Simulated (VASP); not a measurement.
Here is a VASP 6.6.1 calculation.

The input INCAR:

```
PREC = Accurate
ENCUT = 520
EDIFF = 1E-6
ISMEAR = 0
SIGMA = 0.05
LREAL = False
LASPH = True
NELM = 150
ALGO = Normal
ISIF = 2
LWAVE = False
LCHARG = False
MAGMOM = 0 0 0 0 0 0 0 0 0
LORBIT = 11
LSORBIT = True
GGA_COMPAT = False
LORBMOM = True
GGA = PE
NBANDS = 37
```

The input KPOINTS:

```
Automatic mesh
0
Gamma
  6 6 4
```

File POSCAR:

```
RaBr2
1.0
    5.1330315934      0.0000000000      0.0000000000
   -2.5665157967      4.4453357583      0.0000000000
    0.0000000000      0.0000000000      8.3389900078
Ra Br
1 2
Direct
    0.0000000000      0.0000000000      0.0000000000
    0.3333333333      0.6666666667      0.1838207495
    0.6666666667      0.3333333333      0.8161792505
```

Potentials or basis: VASP PAW PBE potentials, release 64 (Ra_sv, Br).

The run is started by

```sh
$ cat potpaw_PBE.64/Ra_sv/POTCAR potpaw_PBE.64/Br/POTCAR > POTCAR
$ mpirun -np 1 vasp_ncl > vasp.out
```

(1) Predict the net moment.

(2) What does it give for the largest force?

(3) Predict the pressure.

Results:

(1) 0.00 μB per cell.

(2) 0.009 eV/Å.

(3) 0.0 GPa.

Caveat: this functional lacks dispersion, which binds layers or chains, so the pressure and a relaxed spacing across them are unreliable.

Cost: the PBE single point with spin-orbit coupling behind this (3 atoms in its input) took 4.4 min of wall time on one MPI rank of AMD EPYC 9R45 (Zen 5). The host was shared with other jobs, which can slow a run.
